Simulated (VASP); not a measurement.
# GaN (Cm) in VASP: further runs, part 2 of 2

VASP 6.6.1.

## Step 3: Single point, PBE

Contents of INCAR:

```
SYSTEM = GaN
PREC = Accurate
ENCUT = 520
EDIFF = 1E-6
ISMEAR = 0
SIGMA = 0.05
LREAL = .FALSE.
LASPH = .TRUE.
NELM = 60
ALGO = Normal
ISIF = 2
LWAVE = .FALSE.
LCHARG = .TRUE.
GGA = PE
LELF = .TRUE.
LVHAR = .TRUE.
NBANDS = 66
```

Contents of KPOINTS:

```
regular mesh
0
G
  10 10 2
  0 0 0
```

Contents of POSCAR:

```
GaN
1.0
    2.2535006075     -2.2535006075      0.0000000000
    2.2535006075      0.0000000000     -2.2535006075
   10.1407527338      8.4506272781      8.4506272781
Ga N
6 6
Direct
    0.6510500000      0.6510500000      0.0624666667
   -0.2239500000     -0.2239500000      0.8958000000
    0.2760500000      0.2760500000      0.2291333333
    0.5260500000      0.5260500000      0.5624666667
   -0.0989500000     -0.0989500000      0.3958000000
    0.1510500000      0.1510500000      0.7291333333
    0.5573000000      0.5573000000      0.4374666667
    0.9323000000      0.9323000000      0.2708000000
    0.1823000000      0.1823000000      0.6041333333
    0.4323000000      0.4323000000      0.9374666667
   -0.1927000000     -0.1927000000      0.7708000000
    0.3073000000      0.3073000000      0.1041333333
```

Potentials or basis: VASP PAW PBE potentials, release 64 (Ga_d, N).

Started as:

```sh
> cat potpaw_PBE.64/Ga_d/POTCAR potpaw_PBE.64/N/POTCAR > POTCAR
> mpirun -np 1 vasp_std > vasp.out
```

OUTCAR:

```text
SYSTEM = GaN
   PREC = Accurate
   ENCUT = 520
   EDIFF = 1E-6
   ISMEAR = 0
   LREAL = .FALSE.
   LASPH = .TRUE.
   NELM = 60
   ISIF = 2
   GGA = PE

 ion  position               nearest neighbor table
   1  0.651  0.651  0.062-  12 1.95  12 1.95  12 1.95   2 2.64
   2  0.776  0.776  0.896-  11 1.95  10 1.95  10 1.95  10 1.95   1 2.64
   3  0.276  0.276  0.229-  12 1.95   8 1.95   8 1.95   8 1.95
   4  0.526  0.526  0.562-   9 1.95   9 1.95   9 1.95   7 1.95
   5  0.901  0.901  0.396-   8 1.95   7 1.95   7 1.95   7 1.95
   6  0.151  0.151  0.729-   9 1.95  11 1.95  11 1.95  11 1.95
   7  0.557  0.557  0.437-   4 1.95   5 1.95   5 1.95   5 1.95
   8  0.932  0.932  0.271-   5 1.95   3 1.95   3 1.95   3 1.95
   9  0.182  0.182  0.604-   4 1.95   4 1.95   4 1.95   6 1.95
  10  0.432  0.432  0.937-   2 1.95   2 1.95   2 1.95
  11  0.807  0.807  0.771-   2 1.95   6 1.95   6 1.95   6 1.95
  12  0.307  0.307  0.104-   1 1.95   1 1.95   1 1.95   3 1.95

  LATTYP: Found a base centered monoclinic cell.
 ALAT       =     5.5199266234
 B/A-ratio  =     0.5773502692
 C/A-ratio  =     2.8394541729
 COS(beta)  =    -0.0880450906

  Lattice vectors:

 A1 = (  -2.2535006075,   2.2535006075,   0.0000000000)
 A2 = (  -2.2535006075,   0.0000000000,   2.2535006075)
 A3 = (  10.1407527338,   8.4506272781,   8.4506272781)

Analysis of symmetry for initial positions (statically):
=====================================================================
 Subroutine PRICEL returns:
 Original cell was already a primitive cell.

 Routine SETGRP: Setting up the symmetry group for a
 base centered monoclinic supercell.

 Subroutine GETGRP returns: Found  2 space group operations
 (whereof  2 operations were pure point group operations)
 out of a pool of  4 trial point group operations.

The static configuration has the point symmetry C_1h.

[... 160 lines left out ...]
   IVDW    =     0    specifies the selected vdW correction
   LEPSILON=     F    determine dielectric tensor
   LRPA    =     F    only Hartree local field effects (RPA)
 non-spin polarized calculation
 Gauss-broadening in eV      SIGMA  =   0.05
  energy-cutoff  :      520.00
  volume of cell :      137.33
 maximum number of plane-waves:      3728
   NGX = 11   NGY = 11   NGZ = 59

 number of electron     107.9999966 magnetization

 Free energy of the ion-electron system (eV)
  ---------------------------------------------------
  ext. energy  EPLUGINS =         0.00000000
  ---------------------------------------------------
  free energy    TOTEN  =       -71.25187862 eV

  energy without entropy =      -71.25187862  energy(sigma->0) =      -71.25187862

 E-fermi :   5.8386     XC(G=0): -11.6904

 val. band max:        5.6344757297   @ k =   0.0000   0.0000   0.0000
 cond. band min:       6.5904882276   @ k =   0.0000   0.0000   0.0000
 fundamental gap:      0.9560124979
 Fermi energy:         5.8386137092

 k-point     1 :       0.0000    0.0000    0.0000
  band No.  band energies     occupation
      1     -10.8046      2.00000
      2     -10.4414      2.00000
      3     -10.2402      2.00000
      4      -9.9429      2.00000
      5      -9.7363      2.00000
      6      -9.4307      2.00000
[... 1645 lines left out ...]
     65      13.5683      0.00000
     66      13.6665      0.00000

 [... further k-points ...]

------------------------ aborting loop because EDIFF is reached ----------------------------------------

  FORCE on cell =-STRESS in cart. coord.  units (eV):
  Direction    XX          YY          ZZ          XY          YZ          ZX
  --------------------------------------------------------------------------------------
  -------------------------------------------------------------------------------------
  Total        0.3932717      6.2310935      6.2310935      1.2492971      3.4770304      1.2492957
  in kB        4.5882706     72.6976830     72.6976830     14.5754514     40.5662425     14.5754361
  external PRESSURE =      49.9945455 kB  Pullay stress =       0.0000000 kB

 VOLUME and BASIS-vectors are now :
 -----------------------------------------------------------------------------
  energy-cutoff  :      520.00
  volume of cell :      137.33
      direct lattice vectors                 reciprocal lattice vectors
     2.253500607 -2.253500607  0.000000000     0.138673138 -0.305080903  0.138673138
     2.253500607  0.000000000 -2.253500607     0.138673138  0.138673138 -0.305080903
    10.140752734  8.450627278  8.450627278     0.036979503  0.036979503  0.036979503

 POSITION                                       TOTAL-FORCE (eV/Angst)
 -----------------------------------------------------------------------------------
      3.56774     -0.93926     -0.93926        -0.729552      0.310758      0.310758
     12.58174      5.82124      5.82124        -0.244352     -0.585173     -0.585173
      3.56774      1.31424      1.31424         0.102963      0.206726      0.206726
      8.07474      3.56774      3.56774         0.079607      0.081189      0.081189
      8.07474      1.31424      1.31424         0.078121      0.085145      0.085145
      8.07474      5.82124      5.82124         0.084672      0.104941      0.104941
      6.94799      2.44099      2.44099        -0.082004     -0.078967     -0.078967
      6.94799      0.18749      0.18749        -0.077282     -0.041335     -0.041335
      6.94799      4.69449      4.69449        -0.077139     -0.085311     -0.085311
     11.45499      6.94799      6.94799         0.929939     -0.411776     -0.411776
     11.45499      4.69449      4.69449        -0.074434     -0.156079     -0.156079
      2.44099      0.18749      0.18749         0.009462      0.569882      0.569882
 -----------------------------------------------------------------------------------
    total drift:                                0.002518     -0.000416     -0.000416

  FREE ENERGIE OF THE ION-ELECTRON SYSTEM (eV)
  ---------------------------------------------------
  free  energy   TOTEN  =       -71.2518786173 eV

  energy  without entropy=      -71.2518786173  energy(sigma->0) =      -71.25187862
```

stdout:

```text
POSCAR found type information on POSCAR GaN
 POSCAR found :  2 types and      12 ions
 scaLAPACK will be used
 LDA part: xc-table for (Slater+PW92), standard interpolation
 POSCAR, INCAR and KPOINTS ok, starting setup
 FFT: planning ... GRIDC
 FFT: planning ... GRID_SOFT
 FFT: planning ... GRID
 WAVECAR not read
 entering main loop
```

Wall time 11 min (1 thread of Intel Xeon 6975P-C, shared host); peak memory 0.5 GiB.

What came out:

```yaml
Free_energy: -71.2519 eV
Pressure: 5.0 GPa
Largest_force: 1.097 eV/Å
Band_gap_on_the_k_mesh: 0.96 eV, direct
```

Forces in eV/Å, atoms in the order of the input:
```
Ga  -0.730  0.311  0.311
Ga  -0.244 -0.585 -0.585
Ga   0.103  0.207  0.207
Ga   0.080  0.081  0.081
Ga   0.078  0.085  0.085
Ga   0.085  0.105  0.105
N   -0.082 -0.079 -0.079
N   -0.077 -0.041 -0.041
N   -0.077 -0.085 -0.085
N    0.930 -0.412 -0.412
N   -0.074 -0.156 -0.156
N    0.009  0.570  0.570
```

Caveat: forces of over 1 eV/Å act on the atoms, so gaps and moduli don't describe the material at rest. A hybrid or GW would open this gap; PBE tends to underestimate it.
